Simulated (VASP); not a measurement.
# Si (Pm-3m) in VASP: notebook

The runs below take Si through electric field gradients, with PBE.

All numbers are computed with VASP 6.6.1; they aren't measurements. Logs are shortened: lines on timing, memory, paths and dates and some standing lists are left out, and cuts for length are marked.

## (1) The cell of the first run

The structure is cubic, space group Pm-3m (No. 221). The conventional cell has a = 2.498 Å, b = 2.498 Å, c = 2.498 Å, α = 90.00°, β = 90.00°, γ = 90.00°. Si (site symmetry m-3m) has 6 Si at 2.50 Å within 3.3 Å.

## (2) Electric field gradients, PBE (volume scaled by 0.96)

The input, INCAR:

```
PREC = Accurate
ENCUT = 520
EDIFF = 1E-8
ISMEAR = -1
SIGMA = 0.03
LREAL = False
LASPH = True
NELM = 60
ALGO = Normal
ISIF = 2
LWAVE = False
LCHARG = False
GGA = PE
LEFG = True
NBANDS = 8
```

The input, KPOINTS:

```
regular mesh
0
Gamma
  14 14 14
```

The input, POSCAR:

```
Si
1.0
    2.4981737430      0.0000000000      0.0000000000
    0.0000000000      2.4981737430      0.0000000000
    0.0000000000      0.0000000000      2.4981737430
Si
1
Direct
    0.0000000000      0.0000000000      0.0000000000
```

Potentials or basis: VASP PAW PBE potentials, release 64 (Si).

Started as:

```console
> cat potpaw_PBE.64/Si/POTCAR > POTCAR
> mpirun -np 1 vasp_std > vasp.out
```

OUTCAR:

```text
PREC = Accurate
   ENCUT = 520
   EDIFF = 1E-8
   ISMEAR = -1
   LREAL = False
   LASPH = True
   NELM = 60
   ISIF = 2
   GGA = PE

 ion  position               nearest neighbor table
   1  0.000  0.000  0.000-

  LATTYP: Found a simple cubic cell.
 ALAT       =     2.4981737430

  Lattice vectors:

 A1 = (   2.4981737430,   0.0000000000,   0.0000000000)
 A2 = (   0.0000000000,   2.4981737430,   0.0000000000)
 A3 = (   0.0000000000,   0.0000000000,   2.4981737430)

Analysis of symmetry for initial positions (statically):
=====================================================================
 Subroutine PRICEL returns:
 Original cell was already a primitive cell.

 Routine SETGRP: Setting up the symmetry group for a
 simple cubic supercell.

 Subroutine GETGRP returns: Found 48 space group operations
 (whereof 48 operations were pure point group operations)
 out of a pool of 48 trial point group operations.

The static configuration has the point symmetry O_h .

Analysis of symmetry for dynamics (positions and initial velocities):
=====================================================================
 Subroutine PRICEL returns:
 Original cell was already a primitive cell.

 Routine SETGRP: Setting up the symmetry group for a
 simple cubic supercell.

 Subroutine GETGRP returns: Found 48 space group operations
 (whereof 48 operations were pure point group operations)
 out of a pool of 48 trial point group operations.

The dynamic configuration has the point symmetry O_h .

 Subroutine INISYM returns: Found 48 space group operations
 (whereof 48 operations are pure point group operations),
 and found     1 'primitive' translations

----------------------------------------------------------------------------------------

                                     Primitive cell

  volume of cell :      15.5908

  direct lattice vectors                    reciprocal lattice vectors
     2.498173743  0.000000000  0.000000000     0.400292415  0.000000000  0.000000000
     0.000000000  2.498173743  0.000000000     0.000000000  0.400292415  0.000000000
     0.000000000  0.000000000  2.498173743     0.000000000  0.000000000  0.400292415

  length of vectors
     2.498173743  2.498173743  2.498173743     0.400292415  0.400292415  0.400292415

  position of ions in fractional coordinates (direct lattice)
     0.000000000  0.000000000  0.000000000

  ion indices of the primitive-cell ions
   primitive index   ion index
                 1           1

----------------------------------------------------------------------------------------

 KPOINTS: regular mesh

Automatic generation of k-mesh.
 Grid dimensions read from file:
 generate k-points for:   14   14   14

 Generating k-lattice:

  Cartesian coordinates                     Fractional coordinates (reciprocal lattice)
     0.028592315  0.000000000  0.000000000     0.071428571  0.000000000  0.000000000
     0.000000000  0.028592315  0.000000000     0.000000000  0.071428571  0.000000000
     0.000000000  0.000000000  0.028592315     0.000000000  0.000000000  0.071428571

  Length of vectors
     0.028592315  0.028592315  0.028592315

  Shift w.r.t. Gamma in fractional coordinates (k-lattice)
     0.000000000  0.000000000  0.000000000

 Subroutine IBZKPT returns following result:
 ===========================================

 Found    120 irreducible k-points:

 Following reciprocal coordinates:
            Coordinates               Weight
  0.000000  0.000000  0.000000      1.000000
  0.071429  0.000000  0.000000      6.000000
  0.142857  0.000000  0.000000      6.000000
  0.214286  0.000000  0.000000      6.000000
  0.285714  0.000000  0.000000      6.000000
  0.357143  0.000000  0.000000      6.000000
[... 16 lines left out ...]
  0.285714  0.214286  0.000000     24.000000
  0.357143  0.214286  0.000000     24.000000
 [... further k-points ...]
   k-points           NKPTS =    120   k-points in BZ     NKDIM =    120   number of bands    NBANDS=      8
   number of dos      NEDOS =    301   number of ions     NIONS =      1
   total plane-waves  NPLWV =   8000
   dimension x,y,z NGX =    20 NGY =   20 NGZ =   20
   dimension x,y,z NGXF=    40 NGYF=   40 NGZF=   40
   ions per type =               1
   NGX,Y,Z   is equivalent  to a cutoff of  13.31, 13.31, 13.31 a.u.
   NGXF,Y,Z  is equivalent  to a cutoff of  26.62, 26.62, 26.62 a.u.
 SYSTEM =  unknown system
   PREC   = accura    normal or accurate (medium, high low for compatibility)
   ISTART =      0    job   : 0-new  1-cont  2-samecut
   ICHARG =      2    charge: 1-file 2-atom 10-const
   ISPIN  =      1    spin polarized calculation?
   LNONCOLLINEAR =      F non collinear calculations
   LSORBIT =      F    spin-orbit coupling
   LASPH  =      T    aspherical Exc in radial PAW
   ENCUT  =  520.0 eV  38.22 Ry    6.18 a.u.   4.64  4.64  4.64*2*pi/ulx,y,z
   NELM   =     60;   NELMIN=  2; NELMDL= -5     # of ELM steps
   EDIFF  = 0.1E-07   stopping-criterion for ELM
   LREAL  =      F    real-space projection
   EDIFFG = 0.1E-06   stopping-criterion for IOM
   NSW    =      0    number of steps for IOM
   IBRION =     -1    ionic relax: 0-MD 1-quasi-New 2-CG
   NFREE  =      0    steps in history (QN), initial steepest desc. (CG)
   ISIF   =      2    stress and relaxation
   ISYM   =      2    0-nonsym 1-usesym 2-fastsym
   POTIM  = 0.5000    time-step for ionic-motion
   TEBEG  =    0.0;   TEEND  =   0.0 temperature during run
   PSTRESS=    0.0 pullay stress
   NELECT =       4.0000    total number of electrons
   NUPDOWN=      -1.0000    fix difference up-down
   EMIN   =  10.00;   EMAX   =-10.00  energy-range for DOS
   EFERMI =   0.00;   METHOD = LEGACY
   ISMEAR =    -1;   SIGMA  =   0.03  broadening in eV -4-tet -1-fermi 0-gaus
   EFERMI_NEDOS =   21; number of points for ismear=-14 and -15
   IALGO  =     38    algorithm
   IMIX   =      4    mixing-type and parameters
     AMIX     =   0.40;   BMIX     =  1.00
     AMIX_MAG =   1.60;   BMIX_MAG =  1.00
  volume/ion in A,a.u.               =      15.59       105.21
  Fermi-wavevector in a.u.,A,eV,Ry     =   1.040253  1.965793 14.723214  1.082126
  Thomas-Fermi vector in A             =   2.174820
   LORBIT       =      0    0 simple, 1 ext, 2 COOP (PROOUT), +10 PAW based schemes
   GGA     = PE    functional components
[... 5 lines left out ...]
 non-spin polarized calculation
  energy-cutoff  :      520.00
  volume of cell :       15.59
 maximum number of plane-waves:       437
 NGX is ok and might be reduce to    20
   NGX =  9   NGY =  9   NGZ =  9

 number of electron       4.0000000 magnetization

 Free energy of the ion-electron system (eV)
  ---------------------------------------------------
  ext. energy  EPLUGINS =         0.00000000
  ---------------------------------------------------
  free energy    TOTEN  =        -5.07078574 eV

  energy without entropy =       -5.07046196  energy(sigma->0) =       -5.07062385

 E-fermi :   8.7962     XC(G=0): -10.7690

 val. band max:        8.6963148339   @ k =   0.5000   0.4286   0.2857
 cond. band min:       8.8505969787   @ k =   0.5000   0.5000   0.4286
 fundamental gap:      0.1542821448
 Fermi energy:         8.7961916591

 k-point     1 :       0.0000    0.0000    0.0000
  band No.  band energies     occupation
      1      -4.7817      2.00000
      2      16.1927      0.00000
      3      16.1927      0.00000
      4      16.6782      0.00000
      5      16.6782      0.00000
      6      16.6782      0.00000
      7      24.8994      0.00000
      8      33.9883      0.00000

 k-point     2 :       0.0714    0.0000    0.0000
  band No.  band energies     occupation
      1      -4.6652      2.00000
      2      13.9181      0.00000
      3      16.2869      0.00000
      4      16.7747      0.00000
      5      16.7747      0.00000
      6      18.7740      0.00000
      7      25.3277      0.00000
      8      33.1399      0.00000

 k-point     3 :       0.1429    0.0000    0.0000
  band No.  band energies     occupation
      1      -4.3168      2.00000
      2      11.4238      0.00000
      3      16.5640      0.00000
      4      17.0629      0.00000
      5      17.0629      0.00000
      6      20.6683      0.00000
      7      26.6440      0.00000
      8      31.3173      0.00000
[... 210 lines left out ...]
 k-point    23 :       0.2857    0.2143    0.0000
  band No.  band energies     occupation
      1      -1.9057      2.00000
      2       7.6050      2.00000
      3      11.0037      0.00000
      4      19.0295      0.00000
      5      19.8442      0.00000
      6      22.7444      0.00000
      7      28.0253      0.00000
      8      28.6837      0.00000

 k-point    24 :       0.3571    0.2143    0.0000
  band No.  band energies     occupation
      1      -0.9052      2.00000
      2       5.6582      2.00000
      3      11.7620      0.00000
      4      18.5202      0.00000
      5      19.8084      0.00000
      6      23.0615      0.00000
      7      26.3243      0.00000
      8      28.9621      0.00000

 [... further k-points ...]
[... 5 lines left out ...]
  --------------------------------------------------------------------------------------
  -------------------------------------------------------------------------------------
  Total        0.4424629      0.4424629      0.4424629      0.0000000      0.0000000     -0.0000000
  in kB       45.4694329     45.4694329     45.4694329      0.0000000      0.0000000     -0.0000000
  external PRESSURE =      45.4694329 kB  Pullay stress =       0.0000000 kB

 VOLUME and BASIS-vectors are now :
 -----------------------------------------------------------------------------
  energy-cutoff  :      520.00
  volume of cell :       15.59
      direct lattice vectors                 reciprocal lattice vectors
     2.498173743  0.000000000  0.000000000     0.400292415  0.000000000  0.000000000
     0.000000000  2.498173743  0.000000000     0.000000000  0.400292415  0.000000000
     0.000000000  0.000000000  2.498173743     0.000000000  0.000000000  0.400292415

 POSITION                                       TOTAL-FORCE (eV/Angst)
 -----------------------------------------------------------------------------------
      0.00000      0.00000      0.00000         0.000000      0.000000      0.000000
 -----------------------------------------------------------------------------------
    total drift:                                0.000000     -0.000000      0.000000

  FREE ENERGIE OF THE ION-ELECTRON SYSTEM (eV)
  ---------------------------------------------------
  free  energy   TOTEN  =        -5.0707857423 eV

  energy  without entropy=       -5.0704619615  energy(sigma->0) =       -5.07062385

 Electric field gradients (V/A^2)
---------------------------------------------------------------------
 ion       V_xx      V_yy      V_zz      V_xy      V_xz      V_yz
---------------------------------------------------------------------
   1       0.000    -0.000    -0.000    -0.000     0.000    -0.000
---------------------------------------------------------------------

 Electric field gradients after diagonalization (V/A^2)
 (convention: |V_zz| > |V_xx| > |V_yy|)
----------------------------------------------------------------------
 ion       V_xx      V_yy      V_zz     asymmetry (V_yy - V_xx)/ V_zz
----------------------------------------------------------------------
   1      -0.000     0.000    -0.000      -0.325
----------------------------------------------------------------------

           NMR quadrupolar parameters

 Cq : quadrupolar parameter    Cq=e*Q*V_zz/h
 eta: asymmetry parameters     (V_yy - V_xx)/ V_zz
 Q  : nuclear electric quadrupole moment in mb (millibarn)
----------------------------------------------------------------------
 ion       Cq(MHz)       eta       Q (mb)
----------------------------------------------------------------------
   1      -0.000      -0.325       1.000
----------------------------------------------------------------------
```

Run time: 7.6 s. Hardware: 1 thread of Intel Xeon 6975P-C, shared host; peak memory 0.13 GiB.

Results:

```yaml
Free_energy: -5.0708 eV
Pressure: 4.5 GPa
Band_gap_on_the_k_mesh: zero (band 2 reaches 16.19 eV, above the bottom of band 3 at 5.75 eV)
```

Levels at points of the mesh, in eV from the Fermi level:
```
           k point  band 1  band 2  band 3  band 4  band 5  band 6
(0.00, 0.00, 0.00)  -13.58    7.40    7.40    7.88    7.88    7.88
(0.50, 0.00, 0.00)   -8.80   -6.84   10.10   11.43   11.43   14.73
(0.50, 0.50, 0.00)   -3.45   -3.04   -3.04    1.26   14.89   17.43
(0.50, 0.50, 0.50)    0.53    0.53    0.53    4.02    5.01    5.01
```

Caveat: the cell differs from its parent crystal (volume scaled by 0.96); without QUAD_EFG the Cq values of the log hold for a quadrupole moment of 1 mb, not for the nuclei.

## (3) Electric field gradients, PBE

This run uses another cell than the first one, of 16.24 Å³/atom, 1.042 times its volume.

The input, INCAR:

```
ALGO = Normal
EDIFF = 1E-8
ENCUT = 520
GGA = PE
ISIF = 2
ISMEAR = -1
LASPH = True
LCHARG = False
LEFG = True
LREAL = False
LWAVE = False
NBANDS = 8
NELM = 60
PREC = Accurate
SIGMA = 0.03
```

The input, KPOINTS:

```
k-points
0
Gamma
  14 14 14
```

The input, POSCAR:

```
Si
1.0
    2.5323995541      0.0000000000      0.0000000000
    0.0000000000      2.5323995541      0.0000000000
    0.0000000000      0.0000000000      2.5323995541
Si
1
Direct
    0.0000000000      0.0000000000      0.0000000000
```

Potentials or basis: VASP PAW PBE potentials, release 64 (Si).

Started as:

```console
> cat potpaw_PBE.64/Si/POTCAR > POTCAR
> mpirun -np 1 vasp_std > vasp.out
```

OUTCAR:

```text
EDIFF = 1E-8
   ENCUT = 520
   GGA = PE
   ISIF = 2
   ISMEAR = -1
   LASPH = True
   LREAL = False
   NELM = 60
   PREC = Accurate

 ion  position               nearest neighbor table
   1  0.000  0.000  0.000-

  LATTYP: Found a simple cubic cell.
 ALAT       =     2.5323995541

  Lattice vectors:

 A1 = (   2.5323995541,   0.0000000000,   0.0000000000)
 A2 = (   0.0000000000,   2.5323995541,   0.0000000000)
 A3 = (   0.0000000000,   0.0000000000,   2.5323995541)

Analysis of symmetry for initial positions (statically):
=====================================================================
 Subroutine PRICEL returns:
 Original cell was already a primitive cell.

 Routine SETGRP: Setting up the symmetry group for a
 simple cubic supercell.

[... 444 lines left out ...]
  in kB       -0.4103296     -0.4103296     -0.4103296     -0.0000000      0.0000000      0.0000000
  external PRESSURE =      -0.4103296 kB  Pullay stress =       0.0000000 kB

 VOLUME and BASIS-vectors are now :
 -----------------------------------------------------------------------------
  energy-cutoff  :      520.00
  volume of cell :       16.24
      direct lattice vectors                 reciprocal lattice vectors
     2.532399554  0.000000000  0.000000000     0.394882395  0.000000000  0.000000000
     0.000000000  2.532399554  0.000000000     0.000000000  0.394882395  0.000000000
     0.000000000  0.000000000  2.532399554     0.000000000  0.000000000  0.394882395

 POSITION                                       TOTAL-FORCE (eV/Angst)
 -----------------------------------------------------------------------------------
      0.00000      0.00000      0.00000         0.000000      0.000000      0.000000
 -----------------------------------------------------------------------------------
    total drift:                               -0.000000     -0.000000      0.000000

  FREE ENERGIE OF THE ION-ELECTRON SYSTEM (eV)
  ---------------------------------------------------
  free  energy   TOTEN  =        -5.0796271850 eV

  energy  without entropy=       -5.0791706323  energy(sigma->0) =       -5.07939891

 Electric field gradients (V/A^2)
---------------------------------------------------------------------
 ion       V_xx      V_yy      V_zz      V_xy      V_xz      V_yz
---------------------------------------------------------------------
   1      -0.000     0.000    -0.000    -0.000    -0.000     0.000
---------------------------------------------------------------------

 Electric field gradients after diagonalization (V/A^2)
 (convention: |V_zz| > |V_xx| > |V_yy|)
----------------------------------------------------------------------
 ion       V_xx      V_yy      V_zz     asymmetry (V_yy - V_xx)/ V_zz
----------------------------------------------------------------------
   1       0.000    -0.000    -0.000       0.661
----------------------------------------------------------------------

           NMR quadrupolar parameters

 Cq : quadrupolar parameter    Cq=e*Q*V_zz/h
 eta: asymmetry parameters     (V_yy - V_xx)/ V_zz
 Q  : nuclear electric quadrupole moment in mb (millibarn)
----------------------------------------------------------------------
 ion       Cq(MHz)       eta       Q (mb)
----------------------------------------------------------------------
   1      -0.000       0.661       1.000
----------------------------------------------------------------------
```

It took 7.6 s on 1 thread of Intel Xeon 6975P-C, shared host; peak memory 0.12 GiB.

What came out:

| Property | Result |
| --- | --- |
| Free energy | -5.0796 eV |
| Pressure | 0.0 GPa |
| Band gap on the k mesh | zero (band 2 reaches 15.67 eV, above the bottom of band 3 at 5.37 eV) |

Levels at points of the mesh, in eV from the Fermi level:
| k point | band 1 | band 2 | band 3 | band 4 | band 5 | band 6 |
| --- | --- | --- | --- | --- | --- | --- |
| (0.00, 0.00, 0.00) | -13.18 | 7.43 | 7.43 | 7.65 | 7.65 | 7.65 |
| (0.50, 0.00, 0.00) | -8.61 | -6.52 | 10.04 | 11.01 | 11.01 | 14.55 |
| (0.50, 0.50, 0.00) | -3.50 | -2.88 | -2.88 | 1.49 | 14.26 | 17.16 |
| (0.50, 0.50, 0.50) | 0.53 | 0.53 | 0.53 | 3.49 | 5.12 | 5.12 |

Caveat: without QUAD_EFG the Cq values of the log hold for a quadrupole moment of 1 mb, not for the nuclei.

(Continued in part 2 of 3.)
